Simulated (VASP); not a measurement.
A run of VASP 6.6.1 is set up as follows.

File INCAR:

```
  ALGO = Normal
  EDIFF = 1E-6
  ENCUT = 500
  GGA = PE
  GGA_COMPAT = False
  ISIF = 2
  ISMEAR = 0
  IVDW = 12
  LASPH = True
  LCHARG = True
  LELF = True
  LREAL = False
  LVHAR = True
  LWAVE = False
  NBANDS = 14
  NELM = 120
  PREC = Accurate
  SIGMA = 0.1
```

Contents of KPOINTS:

```
k-points
0
Gamma
  18 18 18
```

Contents of POSCAR:

```
Rh
1.0
    0.0000000000      1.9519598571      1.9519598571
    1.9519598571      0.0000000000      1.9519598571
    1.9519598571      1.9519598571      0.0000000000
Rh
1
Direct
    0.0000000000      0.0000000000      0.0000000000
```

Potentials or basis: VASP PAW PBE potentials, release 64 (Rh_pv).

Launch:

```sh
$ cat potpaw_PBE.64/Rh_pv/POTCAR > POTCAR
$ mpirun -np 1 vasp_std > vasp.out
```

**Question.** What does it give for the pressure?

**Answer.** -19.3 GPa.

**Question.** Estimate the band gap on the k mesh.

**Answer.** Zero (an odd number of electrons rules out a gap without spin polarisation).

**Question.** Predict the dispersion energy per atom.

**Answer.** -0.596 eV.

Caveat: the cell stands under tension.

Cost: the PBE+D3(BJ) single point behind this took 60 s (wall time) on one MPI rank of Intel Xeon (Emerald Rapids). The host was shared with other jobs.
